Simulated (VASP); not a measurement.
Crystal: Be2ZnSe3.

```
Be Zn Se
1.0
    -1.88639    1.88639    8.00326
     1.88639   -1.88639    8.00326
     1.88639    1.88639   -8.00326
Be Zn Se
2 1 3
Direct
  0.83333 0.83333 0.00000
  0.16667 0.16667 0.00000
  0.50000 0.50000 0.00000
  0.41667 0.91667 0.50000
  0.08333 0.58333 0.50000
  0.75000 0.25000 0.50000
```

```yaml
Program: VASP 6.6.1
Task: relaxation of cell and atoms
Functional: PBE
Potentials_or_basis: VASP PAW PBE potentials, release 64 (Be, Zn, Se)
Cutoff: 600 eV
k_mesh: 6 × 6 × 6
Occupations: gaussian, width 0.1 eV
Spin: no spin polarisation
```

At the start: pressure 3.0 GPa; volume 18.99 Å³/atom.

Task: How do energy, volume and symmetry change on relaxing?

Result: Over 7 steps the energy falls by 71.3 meV/atom and the volume is 19.35 Å³/atom (+1.9 %); space group I-4m2 (No. 119, to 0.1 Å) before and after.

Step by step:
```tsv
step	energy change (eV)	largest force (eV/Å)	pressure (GPa)	volume (Å³)
1	0.0000	2.1411	3.02	113.92
2	-0.3055	0.6639	-1.65	119.93
3	-0.3128	0.4696	-2.30	121.04
4	-0.3943	0.4454	-0.42	117.12
5	-0.4053	0.4309	0.59	115.26
6	-0.4242	0.1707	0.22	115.75
7	-0.4279	0.0092	0.01	116.09
```

Final structure:
```yaml
crystal:
  lattice:
    - [-1.89082, 1.89082, 8.11765]
    - [1.89082, -1.89082, 8.11765]
    - [1.89082, 1.89082, -8.11765]
  atoms:
    - { symbol: Be, position: [0.82792, 0.82792, 0.00000] }
    - { symbol: Be, position: [0.17208, 0.17208, 0.00000] }
    - { symbol: Zn, position: [0.50000, 0.50000, 0.00000] }
    - { symbol: Se, position: [0.40447, 0.90447, 0.50000] }
    - { symbol: Se, position: [0.09553, 0.59553, 0.50000] }
    - { symbol: Se, position: [0.75000, 0.25000, 0.50000] }
```

The PBE cell relaxation behind this (6 atoms in its input) took 24 min of wall time on one MPI rank of AMD EPYC 9R45 (Zen 5). Command: `mpirun -np 1 vasp_std > vasp.out`. The host was shared, so the time is rough.
